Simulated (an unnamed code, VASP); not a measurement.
# Two plane-wave programs on MoS2

```
CELL_PARAMETERS angstrom
3.19840 0.00000 0.00000
-1.59920 2.71558 0.00000
0.00000 0.00000 32.41157
ATOMIC_POSITIONS crystal
S 0.00230 0.00459 0.45093
S 0.33104 0.66207 0.54907
Mo 0.66667 0.33333 0.50000
```

Change from the starting cell: strain along x +0.020, atoms relaxed.

Alike in both runs: functional PBE; dispersion D3(BJ); k mesh 18 × 18 × 1; occupations gaussian, width 0.1 eV; no spin polarisation.

The unnamed code relaxed the structure, and its values are those at the end. VASP's run is a single point on that final structure, the one shown.

|  | VASP | unnamed code |
| --- | --- | --- |
| version | VASP 6.6.1 | unnamed code |
| potentials or method | VASP PAW PBE potentials, release 64 (S, Mo_sv) | scalar-relativistic, plane waves, PAW |
| plane-wave cutoff (eV) | 520 | 420 |
| valence electrons in the cell | 26 | 26 |

|  | VASP | unnamed code | unnamed code less VASP |
| --- | --- | --- | --- |
| gap on the k mesh at the Fermi level (eV) | none | none | - |
| rms of the force components (eV/Å) | 0.004 | 0.002 | -0.0017 |
| work function, face that differs most (eV) | 5.05 | 5.07 | +0.023 |

A gap of «none» marks a metal or a gap that the smearing closes. The unnamed code's warnings: stress scf threshold loose.

Cost of the runs:

|  | unnamed code | VASP |
| --- | --- | --- |
| wall time | 49 s | not given |
| run on | 2 threads | 1 core |
| processor | Intel Xeon Platinum 8259CL (Skylake/Cascade Lake) | Intel Xeon 8259CL |
| launch command | `dft run input.yaml --threads 2 --pin off --max-ram 5120MiB --backend cpu --events-out ev --progress --plain --runs-dir out` | `mpirun -np 1 vasp_std > vasp.out` |

Each run was timed once on a shared host, so it is rough. The unnamed code's time covers its whole relaxation, of 4 steps. The unnamed code was a development build.
